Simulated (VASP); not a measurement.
# Al15ZnO23 (a cell with a defect) in VASP: a series of runs, part 2 of 3

VASP 6.6.1. The steps go on from the part before.

**3. Single point, PBE**

INCAR reads:

```
ALGO     = Normal         # electronic algorithm
EDIFF    = 1E-6           # SCF threshold, eV
ENCUT    = 520            # plane-wave cutoff, eV
GGA      = PE             # functional
GGA_COMPAT= False        
ISIF     = 2              # what is computed and relaxed
ISMEAR   = -1             # smearing method
LASPH    = True           # aspherical terms in the spheres
LCHARG   = False          # write CHGCAR
LREAL    = Auto         
LWAVE    = False          # write WAVECAR
NBANDS   = 122            # bands
NELECT   = 194.0        
NELM     = 120            # most SCF steps
PREC     = Accurate       # precision mode
SIGMA    = 0.01           # smearing width, eV
```

KPOINTS reads:

```
k-points
0
Gamma
  1 1 1
```

POSCAR reads:

```
Al15ZnO23
1.0
    2.4039417600      1.3879164200      4.3742070900
   -4.8078835200      2.7758328500      8.7484141900
    0.0000000000     -5.5516656900      8.7484141900
Al Zn O
15 1 23
Direct
    0.7091004043      0.3326580329      0.3073690466
    0.1480510058      0.0738634773      0.0777811765
    0.3726058221      0.1727510020      0.1715502514
    0.6473977284      0.3246953526      0.8225814050
    0.8539182232      0.4255819984      0.9254664999
    0.1308908949      0.0548414052      0.5822211525
    0.3589254849      0.1645347602      0.6947568138
    0.6450675374      0.8258512867      0.3245031417
    0.8519203658      0.9291489540      0.4241142361
    0.1541040797      0.5736589127      0.0731769274
    0.3458501296      0.6781138844      0.1770282875
    0.6490738405      0.8184347008      0.8244742073
    0.8491299996      0.9215789125      0.9310303929
    0.1418574575      0.5715756330      0.5742531865
    0.3518869295      0.6697763520      0.6793011427
    0.8470275179      0.4442467904      0.4269428973
    0.4387450038      0.0282992373      0.3797732906
    0.9407692685      0.1329330314      0.2728235227
    0.0927558274      0.3660982217      0.2239848139
    0.7634357666      0.2124899899      0.0289246038
    0.5668576330      0.4739964532      0.1216802271
    0.4504428828      0.0189672766      0.8838192601
    0.9536847919      0.1355957761      0.7568825694
    0.0590709383      0.3670852441      0.7222041146
    0.7453248450      0.2101530778      0.5292034088
    0.2521936166      0.2839629456      0.9652098367
    0.5320152643      0.4770385350      0.6327536911
    0.4081962429      0.5121746366      0.3831398661
    0.9463395328      0.6445665976      0.2575845506
    0.0534492415      0.8745490289      0.2275261289
    0.7491174643      0.7126544854      0.0369129144
    0.2492321255      0.7843785106      0.4635619541
    0.5567976665      0.9787670901      0.1209864755
    0.4478471414      0.5218396899      0.8800441935
    0.9380019402      0.6278093100      0.7729289263
    0.0467410464      0.8642419759      0.7304000564
    0.7426363343      0.7163716596      0.5349650562
    0.2520377784      0.7876312155      0.9595770477
    0.5387796059      0.9867865506      0.6155665301
```

Potentials or basis: VASP PAW PBE potentials, release 64 (Al, Zn, O).

Started as:

```console
> cat potpaw_PBE.64/Al/POTCAR potpaw_PBE.64/Zn/POTCAR potpaw_PBE.64/O/POTCAR > POTCAR
> mpirun -np 1 vasp_gam > vasp.out
```

Run time: 3.2 min. Hardware: 1 thread of Intel Xeon 8481C, shared host; peak memory 0.53 GiB.

The run converged. Its results:

```yaml
Free_energy: -289.1486 eV
Largest_force: 0.094 eV/Å
```

Forces in eV/Å, atoms in the order of the input:
```
Al  -0.013 -0.013  0.000
Al   0.005  0.004 -0.014
Al   0.000 -0.003  0.009
Al  -0.003  0.005 -0.011
Al   0.007  0.005  0.003
Al  -0.003 -0.007 -0.006
Al  -0.002 -0.001  0.004
Al   0.002  0.003 -0.004
Al   0.001 -0.006  0.009
Al  -0.001  0.005 -0.004
Al  -0.002  0.003  0.006
Al  -0.002 -0.003 -0.006
Al   0.001 -0.001  0.006
Al   0.008  0.005 -0.009
Al  -0.004  0.000  0.015
Zn   0.066  0.002 -0.010
O   -0.004  0.005  0.008
O   -0.002 -0.015 -0.007
O    0.010  0.029 -0.015
O    0.000  0.005 -0.003
O    0.007 -0.008 -0.004
O    0.002  0.008  0.001
O    0.003 -0.005 -0.002
O    0.004  0.006 -0.002
O    0.006 -0.004 -0.008
O    0.001 -0.008 -0.003
O   -0.046 -0.074  0.035
O   -0.020 -0.002 -0.017
O   -0.025  0.048  0.025
O    0.005  0.011  0.005
O    0.005 -0.005  0.001
O   -0.010 -0.003 -0.001
O    0.007 -0.005  0.004
O   -0.005  0.006 -0.004
O    0.001 -0.005 -0.003
O    0.004  0.010  0.001
O   -0.001  0.007  0.004
O   -0.003  0.001 -0.002
O   -0.001 -0.002 -0.003
```

Levels at points of the mesh, in eV from the Fermi level:
```tsv
k point	band 95	band 96	band 97	band 98	band 99	band 100
(0.00, 0.00, 0.00)	-0.50	-0.44	-0.26	2.81	5.96	6.69
```

Caveat: the k points lie up to 1.22 Å⁻¹ apart, too coarse for converged energies, forces and pressures; the cell carries a net charge on a neutralising background, which shifts energy and pressure; the cell is charged against a uniform background, so pressure and absolute levels hang on convention.

**4. Single point, PBE**

INCAR reads:

```
SYSTEM = Al15ZnO23
PREC     = Accurate       ! precision mode
ENCUT    = 520            ! plane-wave cutoff, eV
EDIFF    = 1E-6           ! SCF threshold, eV
ISMEAR   = -1             ! smearing method
SIGMA    = 0.01           ! smearing width, eV
LREAL    = Auto         
LASPH    = .TRUE.         ! aspherical terms in the spheres
NELM     = 120            ! most SCF steps
ALGO     = Normal         ! electronic algorithm
ISIF     = 2              ! what is computed and relaxed
LWAVE    = .FALSE.        ! write WAVECAR
LCHARG   = .FALSE.        ! write CHGCAR
GGA      = PE             ! functional
NBANDS   = 122            ! bands
NELECT   = 194.0        
GGA_COMPAT= .FALSE.
```

KPOINTS reads:

```
Automatic mesh
0
G
  1 1 1
  0 0 0
```

POSCAR reads:

```
Al15ZnO23
1.0
    2.4039417600      1.3879164200      4.3742070900
   -4.8078835200      2.7758328500      8.7484141900
    0.0000000000     -5.5516656900      8.7484141900
Al Zn O
15 1 23
Direct
    0.6466869063      0.3384706414      0.3044754356
    0.1406244186      0.0787367130      0.0741680499
    0.3482240054      0.1740906940      0.1795007690
    0.6201852763      0.3280301847      0.8297673144
    0.8433834076      0.4316202944      0.9207714174
    0.2165098586      0.0471775618      0.5808526704
    0.2970086426      0.1705423930      0.6983147012
    0.6478970462      0.8280502758      0.3210696670
    0.8759511816      0.9227298272      0.4213216358
    0.1375376275      0.5716477247      0.0778882346
    0.3418640047      0.6826599916      0.1743930371
    0.6549446815      0.8181884498      0.8258163214
    0.8457419457      0.9240273753      0.9291182022
    0.1550047298      0.5696078112      0.5700385289
    0.3529125098      0.6731206813      0.6754456147
    0.8929226535      0.4407275319      0.4294398899
    0.4412441534      0.0234612693      0.3814219566
    0.9410299747      0.1301603142      0.2778240073
    0.0483698685      0.3636655339      0.2348716590
    0.7441672352      0.2141298249      0.0328332809
    0.5458650877      0.4798183714      0.1158697242
    0.4391967987      0.0283721959      0.8758384653
    0.9245522015      0.1309669842      0.7637443156
    0.0469774036      0.3692681461      0.7278521575
    0.3054751233      0.2568931811      0.4802525775
    0.2316312140      0.2864844218      0.9690682066
    0.5315615757      0.4730461547      0.6328292698
    0.4218233566      0.5188855154      0.3782031193
    0.9454912694      0.6483830301      0.2543553816
    0.0534733701      0.8773630992      0.2255651840
    0.7462207584      0.7170916728      0.0315250956
    0.2615629615      0.7805155682      0.4631918053
    0.5495220269      0.9803614192      0.1198869574
    0.4348676770      0.5241766738      0.8804779896
    0.9411838505      0.6287375966      0.7724438742
    0.0624895933      0.8716584037      0.7237793152
    0.7509259750      0.7147479280      0.5340257713
    0.2486010803      0.7934069963      0.9584846379
    0.5863885501      0.9708405651      0.6233418246
```

Potentials or basis: VASP PAW PBE potentials, release 64 (Al, Zn, O).

Started as:

```console
> cat potpaw_PBE.64/Al/POTCAR potpaw_PBE.64/Zn/POTCAR potpaw_PBE.64/O/POTCAR > POTCAR
> mpirun -np 1 vasp_gam > vasp.out
```

OUTCAR:

```text
SYSTEM = Al15ZnO23
   PREC = Accurate
   ENCUT = 520
   EDIFF = 1E-6
   ISMEAR = -1
   LREAL = Auto
   LASPH = .TRUE.
   NELM = 120
   ISIF = 2
   GGA = PE
   NELECT = 194.0

 ion  position               nearest neighbor table
   1  0.647  0.338  0.304-  21 1.81  25 1.85  18 1.87  28 1.89  19 1.90  11 2.75   3 2.81  16 3.02
                            16 3.07   5 3.15   7 3.17   9 3.36
   2  0.141  0.079  0.074-  20 1.85  30 1.89  22 1.89  33 1.97  26 1.99  18 1.99   3 2.66   9 2.78
                            13 2.83   5 2.83   7 3.13  11 3.24   3 3.24
   3  0.348  0.174  0.180-  20 1.84  19 1.84  17 1.90  33 1.95  18 1.95  26 2.07   2 2.66   8 2.77
[... 414 lines left out ...]
  in kB        7.8170276      9.7039258    -27.5516831    -18.2752663      5.3227464     10.1007606
  external PRESSURE =      -3.3435766 kB  Pullay stress =       0.0000000 kB

 VOLUME and BASIS-vectors are now :
 -----------------------------------------------------------------------------
  energy-cutoff  :      520.00
  volume of cell :      350.27
      direct lattice vectors                 reciprocal lattice vectors
     2.403941760  1.387916420  4.374207090     0.207991728  0.120084080  0.076204287
    -4.807883520  2.775832850  8.748414190    -0.103995864  0.060042040  0.038102144
     0.000000000 -5.551665690  8.748414190    -0.000000000 -0.120084080  0.038102144

 POSITION                                       TOTAL-FORCE (eV/Angst)
 -----------------------------------------------------------------------------------
     -0.07273      0.14674      8.45350        -0.001592     -0.000303     -0.011065
     -0.04050      0.00198      1.95279         0.004149      0.001387     -0.004785
      0.00010     -0.02998      4.61657         0.008677      0.001834      0.007834
     -0.08624     -2.83527     12.84171         0.006793      0.001285     -0.012373
     -0.04774     -2.74316     15.52042         0.003524     -0.003617      0.014351
      0.29365     -2.79325      6.44133        -0.006207      0.003235     -0.007661
[... 31 lines left out ...]
     -3.21699     -2.77378     16.41371        -0.000995      0.011450      0.004522
     -3.25804      0.04816     16.51155         0.001499      0.006400      0.002596
 -----------------------------------------------------------------------------------
    total drift:                               -0.016138     -0.006145     -0.007508

  FREE ENERGIE OF THE ION-ELECTRON SYSTEM (eV)
  ---------------------------------------------------
  free  energy   TOTEN  =      -288.6622737534 eV

  energy  without entropy=     -288.6622737534  energy(sigma->0) =     -288.66227375
```

OSZICAR:

```text
N       E                     dE             d eps       ncg     rms          rms(c)
DAV:   1     0.252053322915E+04    0.25205E+04   -0.10620E+05   244   0.170E+03
DAV:   2    -0.186940195280E+02   -0.25392E+04   -0.24208E+04   332   0.444E+02
DAV:   3    -0.310843406377E+03   -0.29215E+03   -0.28779E+03   262   0.171E+02
DAV:   4    -0.322130004872E+03   -0.11287E+02   -0.11222E+02   296   0.364E+01
DAV:   5    -0.322318566230E+03   -0.18856E+00   -0.18781E+00   296   0.515E+00    0.355E+01
DAV:   6    -0.288570001334E+03    0.33749E+02   -0.13561E+02   328   0.439E+01    0.132E+01
DAV:   7    -0.288735685431E+03   -0.16568E+00   -0.81843E+00   280   0.797E+00    0.818E+00
DAV:   8    -0.288676102448E+03    0.59583E-01   -0.12461E+00   328   0.616E+00    0.185E+00
DAV:   9    -0.288650014897E+03    0.26088E-01   -0.27320E-01   344   0.880E+00    0.855E-01
DAV:  10    -0.288662021658E+03   -0.12007E-01   -0.12402E-01   280   0.116E+00    0.519E-01
DAV:  11    -0.288661552647E+03    0.46901E-03   -0.10047E-02   352   0.599E-01    0.264E-01
DAV:  12    -0.288662127995E+03   -0.57535E-03   -0.48054E-03   352   0.369E-01    0.910E-02
DAV:  13    -0.288662290926E+03   -0.16293E-03   -0.16000E-03   344   0.490E-01    0.559E-02
DAV:  14    -0.288662274804E+03    0.16122E-04   -0.32961E-04   320   0.880E-02    0.332E-02
DAV:  15    -0.288662271224E+03    0.35804E-05   -0.12922E-04   272   0.371E-02    0.104E-02
DAV:  16    -0.288662273562E+03   -0.23390E-05   -0.93639E-06   320   0.598E-02    0.700E-03
DAV:  17    -0.288662273753E+03   -0.19087E-06   -0.50145E-06   280   0.217E-02
   1 F= -.28866227E+03 E0= -.28866227E+03  d E =-.408096E-13
```

It took 2.6 min on 1 thread of Intel Xeon (Emerald Rapids), shared host; peak memory 0.53 GiB.

Results:

* Free energy: -288.6623 eV
* Largest force: 0.073 eV/Å

Forces on the atoms (eV/Å):
```
Al  -0.002  0.000 -0.011
Al   0.004  0.001 -0.005
Al   0.009  0.002  0.008
Al   0.007  0.001 -0.012
Al   0.004 -0.004  0.014
Al  -0.006  0.003 -0.008
Al   0.005 -0.003  0.021
Al   0.002 -0.004 -0.016
Al  -0.004 -0.005  0.009
Al  -0.006  0.003 -0.004
Al   0.000  0.009  0.007
Al   0.001  0.001 -0.005
Al  -0.007 -0.003  0.003
Al   0.003 -0.003 -0.007
Al   0.000 -0.001  0.006
Zn   0.029  0.004 -0.031
O    0.002  0.007 -0.010
O   -0.003 -0.006  0.004
O    0.009  0.003 -0.021
O    0.004 -0.006 -0.002
O    0.002 -0.002 -0.003
O    0.003 -0.009  0.004
O   -0.006 -0.007  0.002
O    0.001  0.002  0.003
O    0.043  0.006  0.017
O    0.001  0.006 -0.003
O   -0.035 -0.061  0.007
O   -0.007 -0.008  0.000
O   -0.041  0.053  0.030
O    0.002  0.001 -0.001
O    0.002 -0.015  0.000
O    0.000  0.009  0.009
O   -0.003  0.008 -0.003
O   -0.003 -0.007  0.000
O   -0.005  0.005  0.000
O    0.001 -0.004 -0.002
O   -0.005  0.005 -0.008
O   -0.001  0.011  0.005
O    0.001  0.006  0.003
```

Levels at points of the mesh, in eV from the Fermi level:
```
           k point  band 95  band 96  band 97  band 98  band 99  band 100
(0.00, 0.00, 0.00)    -0.62    -0.48    -0.30     2.75     5.77      6.73
```

Caveat: the k points lie up to 1.22 Å⁻¹ apart, too coarse for converged energies, forces and pressures; the cell carries a net charge on a neutralising background, which shifts energy and pressure; the cell is charged against a uniform background, so pressure and absolute levels hang on convention.

**5. Single point, PBE, collinear spin**

INCAR reads:

```
ALGO = Normal
EDIFF = 1E-6
ENCUT = 520
GGA = PE
GGA_COMPAT = False
ISIF = 2
ISMEAR = -1
ISPIN = 2
LASPH = True
LCHARG = False
LORBIT = 11
LREAL = Auto
LWAVE = False
MAGMOM = 0 0 0 0 0 0.04 0 0 0 0 0 0 0 0 0 0.07 0.03 0 0.08 0 0 0 0.06 0 0 0 0.05 0 0 0 0 0 0 0 0 0.01 0 0 0.01
NBANDS = 126
NELM = 200
NUPDOWN = 1.0
PREC = Accurate
SIGMA = 0.01
```

KPOINTS reads:

```
k-points
0
Gamma
  1 1 1
```

POSCAR reads:

```
Al15ZnO23
1.0
    2.4039417600      1.3879164200      4.3742070900
   -4.8078835200      2.7758328500      8.7484141900
    0.0000000000     -5.5516656900      8.7484141900
Al Zn O
15 1 23
Direct
    0.6814039422      0.3432779487      0.3062632049
    0.1420601076      0.0777184438      0.0780300885
    0.3625945833      0.1713313680      0.1769798958
    0.6283431596      0.3307946947      0.8259743696
    0.8484661816      0.4302779544      0.9219666874
    0.1500630895      0.0601692879      0.5801892786
    0.3162752623      0.1677896953      0.7036875050
    0.6528780102      0.8219855361      0.3255892312
    0.8558523790      0.9313543591      0.4250040846
    0.1452227112      0.5734209093      0.0781921331
    0.3428876764      0.6855043369      0.1734126201
    0.6510471174      0.8189398384      0.8222883626
    0.8457867083      0.9219116831      0.9310987519
    0.1617196457      0.5681796571      0.5666566188
    0.3518959021      0.6736615479      0.6753378471
    0.9241523911      0.4142786565      0.4365136010
    0.4423985548      0.0277064450      0.3803805554
    0.9494564176      0.1328725891      0.2687716324
    0.0815870703      0.3671949535      0.2205440524
    0.7518345444      0.2145949363      0.0316591799
    0.5606233372      0.4785431765      0.1171807239
    0.4410820181      0.0224030974      0.8842519531
    0.9340217950      0.1327340804      0.7678469931
    0.0380404076      0.3722962332      0.7294363974
    0.6328289635      0.2240160286      0.5191038008
    0.2443340859      0.2856025748      0.9641944594
    0.5354061291      0.4758828168      0.6296452828
    0.4238734556      0.5336098702      0.3681912510
    0.9506336532      0.6406929213      0.2603448397
    0.0506272440      0.8782488029      0.2273918012
    0.7503139221      0.7166887376      0.0325572835
    0.2497647702      0.7887021275      0.4656620273
    0.5588629567      0.9772794994      0.1217178141
    0.4354534531      0.5271803549      0.8804673800
    0.9435776060      0.6280652596      0.7718840203
    0.0439466563      0.8709980566      0.7275899756
    0.7534813477      0.7107637410      0.5323376155
    0.2484869990      0.7904218682      0.9621577507
    0.5421403792      0.9647906148      0.6274387203
```

Started as:

```console
> cat potpaw_PBE.64/Al/POTCAR potpaw_PBE.64/Zn/POTCAR potpaw_PBE.64/O/POTCAR > POTCAR
> mpirun -np 1 vasp_gam > vasp.out
```

Wall time 11 min (1 thread of Intel Xeon (Emerald Rapids), shared host); peak memory 0.74 GiB.

Results (log left out):

| Quantity | Value |
| --- | --- |
| Free energy | -279.9864 eV |
| Pressure | 5.0 GPa |
| Largest force | 2.329 eV/Å |
| Net moment | 1.00 μB per cell |
| Site moments | Al +0.01, +0.00, -0.00, +0.05 (each value once); Zn +0.18; O +0.02, +0.00, +0.06, +0.05, +0.01, -0.01, +0.04 (each value once) μB |
| Valence electrons inside the program's atomic spheres | Al 0.74, 0.71, 0.70, 0.77, 0.69, 0.72, 0.68 (each value once); Zn 10.74; O 5.17, 5.19, 5.18, 5.15, 5.16 (each value once) |

Forces in eV/Å, atoms in the order of the input:
```
Al   0.044 -0.211  0.017
Al   0.003  0.020 -0.062
Al  -0.056  0.038 -0.024
Al   0.037  0.025 -0.033
Al   0.004 -0.023 -0.017
Al  -0.344 -0.031 -0.337
Al   0.130  0.180 -0.104
Al  -0.059  0.012 -0.027
Al  -0.053 -0.055 -0.053
Al   0.000 -0.029 -0.052
Al   0.018 -0.004 -0.048
Al  -0.092  0.025 -0.025
Al  -0.015  0.005 -0.027
Al  -0.040 -0.018  0.023
Al  -0.010 -0.026  0.024
Zn  -0.039  0.016 -0.043
O   -0.071 -0.007 -0.083
O   -0.087 -0.041 -0.099
O   -0.036  0.021 -0.055
O   -0.020  0.024 -0.025
O    0.007 -0.053 -0.001
O   -0.032 -0.003 -0.069
O   -0.044  0.051 -0.049
O    0.058  0.064 -0.112
O    1.409  0.172  1.846
O   -0.018  0.004 -0.020
O   -0.085 -0.037  0.019
O   -0.007 -0.174 -0.208
O   -0.084  0.037 -0.032
O   -0.003 -0.009 -0.041
O   -0.014 -0.029 -0.015
O   -0.032 -0.003 -0.067
O   -0.047  0.007 -0.029
O    0.006  0.010 -0.005
O   -0.054 -0.007 -0.047
O   -0.005 -0.030 -0.083
O   -0.059 -0.002  0.030
O   -0.014 -0.001 -0.046
O   -0.299  0.085 -0.021
```

Stress tensor (GPa, compression positive):
```
 3.34 -1.58 -1.00
-1.58  8.83  0.87
-1.00  0.87  2.81
```

Caveat: the k points lie up to 1.22 Å⁻¹ apart, too coarse for converged energies, forces and pressures; the total moment is fixed, so each spin has its own Fermi level and the state may be an excited one.

[end of part 2 of 3]
